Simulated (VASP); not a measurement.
# Au (P-1) in VASP: single point with PBE

Aim: the single point of Au with PBE.

Program: VASP 6.6.1. These are calculated values, not measurements. Logs are shortened: lines on timing, memory, paths and dates and some standing lists are left out, and cuts for length are marked.

### Step 1. The cell of the first run

The typed cell holds 3 atoms: a = 4.214 Å, b = 8.429 Å, c = 2.970 Å, α = 61.14°, β = 135.57°, γ = 90.00°.

### Step 2. Single point, PBE

File INCAR:

```
SYSTEM = Au
  ALGO = Fast
  EDIFF = 1E-7
  ENCUT = 520
  GGA = PE
  ISIF = 2
  ISMEAR = 0
  ISYM = 0
  LASPH = .True.
  LCHARG = .False.
  LREAL = .False.
  LWAVE = .False.
  NBANDS = 24
  NELM = 80
  PREC = Accurate
  SIGMA = 0.1
```

File KPOINTS:

```
k-points
0
Gamma
  8 4 23
  0 0 0
```

File POSCAR:

```
Au
1.0
    4.2143599675      0.0000939185     -0.0194375253
    0.0001878370      8.4284160327      0.0814505507
   -2.1140603907      1.4191703867      1.5294504893
Au
3
Direct
    0.0000000000      0.6666666667      0.0000000000
    0.0000000000      0.3333333333      0.0000000000
    0.0000000000      0.0000000000      0.0000000000
```

Potentials or basis: VASP PAW PBE potentials, release 64 (Au).

Started as:

```bash
> cat potpaw_PBE.64/Au/POTCAR > POTCAR
> mpirun -np 1 vasp_std > vasp.out
```

OUTCAR:

```text
SYSTEM = Au
   EDIFF = 1E-7
   ENCUT = 520
   GGA = PE
   ISIF = 2
   ISMEAR = 0
   ISYM = 0
   LASPH = .True.
   LREAL = .False.
   NELM = 80
   PREC = Accurate

 ion  position               nearest neighbor table
   1  0.000  0.667  0.000-   3 2.81   2 2.81   3 2.92   2 2.92   3 2.94   2 2.94
   2  0.000  0.333  0.000-   3 2.81   1 2.81   3 2.92   1 2.92   3 2.94   1 2.94
   3  0.000  0.000  0.000-   1 2.81   2 2.81   1 2.92   2 2.92   2 2.94   1 2.94

IMPORTANT INFORMATION: All symmetrisations will be switched off!
NOSYMM: (Re-)initialisation of all symmetry stuff for point group C_1.

----------------------------------------------------------------------------------------

                                     Primitive cell

  volume of cell :      53.4932

  direct lattice vectors                    reciprocal lattice vectors
     4.214359968  0.000093918 -0.019437525     0.238820344 -0.003224313  0.333097726
     0.000187837  8.428416033  0.081450551    -0.000518362  0.119726781 -0.111810452
    -2.114060391  1.419170387  1.529450489     0.003062732 -0.006417001  0.664017322

  length of vectors
     4.214404793  8.428809587  2.970271826     0.409877601  0.163818033  0.664055391

  position of ions in fractional coordinates (direct lattice)
     0.000000000  0.666666667  0.000000000
     0.000000000  0.333333333  0.000000000
     0.000000000  0.000000000  0.000000000

  ion indices of the primitive-cell ions
   primitive index   ion index
                 1           1
                 2           2
                 3           3

----------------------------------------------------------------------------------------

 KPOINTS: k-points

Automatic generation of k-mesh.
 Grid dimensions read from file:
 generate k-points for:    8    4   23

 Generating k-lattice:

  Cartesian coordinates                     Fractional coordinates (reciprocal lattice)
     0.029852543 -0.000403039  0.041637216     0.125000000  0.000000000  0.000000000
    -0.000129590  0.029931695 -0.027952613     0.000000000  0.250000000 -0.000000000
     0.000133162 -0.000279000  0.028870318     0.000000000  0.000000000  0.043478261

  Length of vectors
     0.051234700  0.040954508  0.028871974

  Shift w.r.t. Gamma in fractional coordinates (k-lattice)
     0.000000000  0.000000000  0.000000000

 Subroutine IBZKPT returns following result:
 ===========================================

 Found    370 irreducible k-points:

 Following reciprocal coordinates:
            Coordinates               Weight
  0.000000  0.000000  0.000000      1.000000
  0.125000  0.000000  0.000000      2.000000
  0.250000  0.000000  0.000000      2.000000
  0.375000  0.000000  0.000000      2.000000
  0.500000  0.000000  0.000000      1.000000
 -0.000000  0.250000  0.000000      2.000000
[... 16 lines left out ...]
  0.500000  0.000000  0.043478      2.000000
 -0.375000  0.000000  0.043478      2.000000
 [... further k-points ...]
   k-points           NKPTS =    370   k-points in BZ     NKDIM =    370   number of bands    NBANDS=     24
   number of dos      NEDOS =    301   number of ions     NIONS =      3
   total plane-waves  NPLWV =  49152
   dimension x,y,z NGX =    32 NGY =   64 NGZ =   24
   dimension x,y,z NGXF=    64 NGYF=  128 NGZF=   48
   ions per type =               3
   NGX,Y,Z   is equivalent  to a cutoff of  12.62, 12.62, 13.43 a.u.
   NGXF,Y,Z  is equivalent  to a cutoff of  25.25, 25.25, 26.87 a.u.
 SYSTEM =  Au
   PREC   = accura    normal or accurate (medium, high low for compatibility)
   ISTART =      0    job   : 0-new  1-cont  2-samecut
   ICHARG =      2    charge: 1-file 2-atom 10-const
   ISPIN  =      1    spin polarized calculation?
   LNONCOLLINEAR =      F non collinear calculations
   LSORBIT =      F    spin-orbit coupling
   LASPH  =      T    aspherical Exc in radial PAW
   ENCUT  =  520.0 eV  38.22 Ry    6.18 a.u.   7.84 15.67  5.52*2*pi/ulx,y,z
   NELM   =     80;   NELMIN=  2; NELMDL= -5     # of ELM steps
   EDIFF  = 0.1E-06   stopping-criterion for ELM
   LREAL  =      F    real-space projection
   EDIFFG = 0.1E-05   stopping-criterion for IOM
   NSW    =      0    number of steps for IOM
   IBRION =     -1    ionic relax: 0-MD 1-quasi-New 2-CG
   NFREE  =      0    steps in history (QN), initial steepest desc. (CG)
   ISIF   =      2    stress and relaxation
   ISYM   =      0    0-nonsym 1-usesym 2-fastsym
   POTIM  = 0.5000    time-step for ionic-motion
   TEBEG  =    0.0;   TEEND  =   0.0 temperature during run
   PSTRESS=    0.0 pullay stress
   NELECT =      33.0000    total number of electrons
   NUPDOWN=      -1.0000    fix difference up-down
   EMIN   =  10.00;   EMAX   =-10.00  energy-range for DOS
   EFERMI =   0.00;   METHOD = LEGACY
   ISMEAR =     0;   SIGMA  =   0.10  broadening in eV -4-tet -1-fermi 0-gaus
   EFERMI_NEDOS =   21; number of points for ismear=-14 and -15
   IALGO  =     68    algorithm
   IMIX   =      4    mixing-type and parameters
     AMIX     =   0.40;   BMIX     =  1.00
     AMIX_MAG =   1.60;   BMIX_MAG =  1.00
  volume/ion in A,a.u.               =      17.83       120.33
  Fermi-wavevector in a.u.,A,eV,Ry     =   1.393628  2.633574 26.425208  1.942198
  Thomas-Fermi vector in A             =   2.517255
   LORBIT       =      0    0 simple, 1 ext, 2 COOP (PROOUT), +10 PAW based schemes
   GGA     = PE    functional components
   LHFCALC =     F    Hartree Fock is set to
   AEXX    =    0.0000 exact exchange contribution
   IVDW    =     0    specifies the selected vdW correction
   LEPSILON=     F    determine dielectric tensor
   LRPA    =     F    only Hartree local field effects (RPA)
 non-spin polarized calculation
 RMM-DIIS sequential band-by-band and
 Gauss-broadening in eV      SIGMA  =   0.10
  energy-cutoff  :      520.00
  volume of cell :       53.49
 maximum number of plane-waves:      1464
   NGX = 15   NGY = 31   NGZ = 11

 number of electron      33.0000002 magnetization

 Free energy of the ion-electron system (eV)
  ---------------------------------------------------
  ext. energy  EPLUGINS =         0.00000000
  ---------------------------------------------------
  free energy    TOTEN  =        -9.63329850 eV

  energy without entropy =       -9.62987825  energy(sigma->0) =       -9.63158837

 E-fermi :   8.7864     XC(G=0): -12.4439

 val. band max:        8.7798290584   @ k =   0.2500   0.5000   0.4348
 cond. band min:       8.7902222560   @ k =  -0.3750   0.2500   0.2609
 fundamental gap:      0.0103931976
 Fermi energy:         8.7864489714

 k-point     1 :       0.0000    0.0000    0.0000
  band No.  band energies     occupation
      1      -0.6542      2.00000
      2       2.3376      2.00000
      3       2.3376      2.00000
      4       2.8232      2.00000
      5       2.8233      2.00000
      6       4.0083      2.00000
[... 16 lines left out ...]
     23      21.3518      0.00000
     24      21.3518      0.00000

 k-point     2 :       0.1250    0.0000    0.0000
  band No.  band energies     occupation
      1      -0.1719      2.00000
      2       2.2485      2.00000
      3       2.4717      2.00000
      4       2.7561      2.00000
      5       3.3135      2.00000
      6       3.9704      2.00000
[... 16 lines left out ...]
     23      22.5362      0.00000
     24      23.0976      0.00000

 k-point     3 :       0.2500    0.0000    0.0000
  band No.  band energies     occupation
      1       0.9762      2.00000
      2       1.8714      2.00000
      3       2.7208      2.00000
      4       3.2293      2.00000
      5       4.0442      2.00000
      6       4.1708      2.00000
[... 16 lines left out ...]
     23      20.8517      0.00000
     24      23.7679      0.00000

 k-point     4 :       0.3750    0.0000    0.0000
  band No.  band energies     occupation
      1       1.6540      2.00000
      2       1.8875      2.00000
      3       3.0586      2.00000
      4       3.7313      2.00000
      5       3.9499      2.00000
      6       4.2145      2.00000
[... 16 lines left out ...]
     23      23.2157      0.00000
     24      23.3251      0.00000

 k-point     5 :       0.5000    0.0000    0.0000
  band No.  band energies     occupation
      1       1.7223      2.00000
      2       2.5327      2.00000
      3       2.5327      2.00000
      4       3.8578      2.00000
      5       4.0051      2.00000
      6       4.0051      2.00000
[... 16 lines left out ...]
     23      20.8137      0.00000
     24      22.7389      0.00000

 k-point     6 :      -0.0000    0.2500    0.0000
  band No.  band energies     occupation
      1      -0.3315      2.00000
      2       1.7802      2.00000
      3       2.2034      2.00000
      4       2.4892      2.00000
      5       3.3063      2.00000
      6       4.0570      2.00000
[... 16 lines left out ...]
     23      23.0218      0.00000
     24      23.5023      0.00000
[... 379 lines left out ...]
 k-point    21 :       0.2500   -0.0000    0.0435
  band No.  band energies     occupation
      1       1.4626      2.00000
      2       1.7426      2.00000
      3       2.8665      2.00000
      4       3.4370      2.00000
      5       4.0263      2.00000
      6       4.2954      2.00000
[... 16 lines left out ...]
     23      21.0871      0.00000
     24      23.4862      0.00000

 k-point    22 :       0.3750   -0.0000    0.0435
  band No.  band energies     occupation
      1       1.7562      2.00000
      2       2.1402      2.00000
      3       2.9188      2.00000
      4       3.7868      2.00000
      5       3.8692      2.00000
      6       4.1284      2.00000
[... 16 lines left out ...]
     23      22.7625      0.00000
     24      22.8138      0.00000

 k-point    23 :       0.5000    0.0000    0.0435
  band No.  band energies     occupation
      1       1.7556      2.00000
      2       2.1927      2.00000
      3       2.9938      2.00000
      4       3.7843      2.00000
      5       3.8645      2.00000
      6       4.2241      2.00000
[... 16 lines left out ...]
     23      22.7859      0.00000
     24      22.8563      0.00000

 k-point    24 :      -0.3750    0.0000    0.0435
  band No.  band energies     occupation
      1       1.5109      2.00000
      2       1.8948      2.00000
      3       3.0147      2.00000
      4       3.6169      2.00000
      5       4.0162      2.00000
      6       4.1919      2.00000
[... 16 lines left out ...]
     23      22.0262      0.00000
     24      23.1662      0.00000

 [... further k-points ...]

------------------------ aborting loop because EDIFF is reached ----------------------------------------

  FORCE on cell =-STRESS in cart. coord.  units (eV):
  Direction    XX          YY          ZZ          XY          YZ          ZX
  --------------------------------------------------------------------------------------
  -------------------------------------------------------------------------------------
  Total        0.1720441      1.2861861     -0.0649301     -0.0104213     -0.0056885     -0.0041204
  in kB        5.1529057     38.5226562     -1.9447264     -0.3121278     -0.1703763     -0.1234105
  external PRESSURE =      13.9102785 kB  Pullay stress =       0.0000000 kB

 VOLUME and BASIS-vectors are now :
 -----------------------------------------------------------------------------
  energy-cutoff  :      520.00
  volume of cell :       53.49
      direct lattice vectors                 reciprocal lattice vectors
     4.214359968  0.000093918 -0.019437525     0.238820344 -0.003224313  0.333097726
     0.000187837  8.428416033  0.081450551    -0.000518362  0.119726781 -0.111810452
    -2.114060391  1.419170387  1.529450489     0.003062732 -0.006417001  0.664017322

 POSITION                                       TOTAL-FORCE (eV/Angst)
 -----------------------------------------------------------------------------------
      0.00013      5.61894      0.05430        -0.000001     -0.000014      0.000010
      0.00006      2.80947      0.02715         0.000001      0.000014     -0.000010
      0.00000      0.00000      0.00000         0.000000     -0.000001      0.000001
 -----------------------------------------------------------------------------------
    total drift:                                0.000000      0.000000      0.000000

  FREE ENERGIE OF THE ION-ELECTRON SYSTEM (eV)
  ---------------------------------------------------
  free  energy   TOTEN  =        -9.6332984982 eV

  energy  without entropy=       -9.6298782463  energy(sigma->0) =       -9.63158837
```

Wall time 6.2 min (1 thread of AMD EPYC 9R45 (Zen 5), shared host); peak memory 0.46 GiB.

Results:

* Free energy: -9.6333 eV
* Pressure: 1.4 GPa
* Band gap on the k mesh: zero (an odd number of electrons rules out a gap without spin polarisation)

Caveat: spin-orbit coupling is left out, which moves the levels of the heavy elements.
